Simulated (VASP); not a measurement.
## Sb: single point with PBEsol

Crystal: Sb.

```xyz
1
Lattice="0.0000 2.3050 2.2820 2.3050 0.0000 2.2820 2.3050 2.3050 0.0000" Properties=species:S:1:pos:R:3 pbc="T T T"
Sb    0.0000    0.0000    0.0000
```

This cell differs from its parent crystal: zz strain of -1 %.

```json
{
  "Program": "VASP 6.6.1",
  "Task": "single point",
  "Functional": "PBEsol",
  "Potentials or basis": "VASP PAW PBE potentials, release 64 (Sb)",
  "Cutoff": "500 eV",
  "k mesh": "14 × 14 × 14",
  "Occupations": "fermi-dirac, width 0.03 eV",
  "Spin": "no spin polarisation"
}
```

```json
{"Pressure": "6.1 GPa", "Band gap on the k mesh": "zero (an odd number of electrons rules out a gap without spin polarisation)"}
```

Stress tensor (GPa, compression positive):
```
6.49 0.00 0.00
0.00 6.49 0.00
0.00 0.00 5.27
```

Levels at points of the mesh, in eV from the Fermi level:
```tsv
k point	band 1	band 2	band 3	band 4	band 5	band 6	band 7
(0.00, 0.00, 0.00)	-13.84	6.08	6.09	6.09	10.20	10.30	10.30
(0.50, 0.00, 0.00)	-9.48	-6.56	4.03	4.21	8.84	9.28	9.47
(0.50, 0.50, 0.00)	-7.43	-5.49	0.27	0.27	4.11	4.48	18.25
(0.50, 0.00, 0.50)	-7.59	-5.58	0.36	0.44	4.26	4.58	18.28
```

It took 34 s on 1 thread of Intel Xeon 8481C (shared host), peak memory 0.17 GiB.

Caveat: the cell differs from its parent crystal (zz strain of -1 %); the cell stands under pressure; the PAW data sets were made with another functional, which shifts forces and pressure a little; spin-orbit coupling is left out, which moves the levels of the heavy elements; an odd number of electrons without spin polarisation forces a metal; a magnetic or distorted state may lie lower.
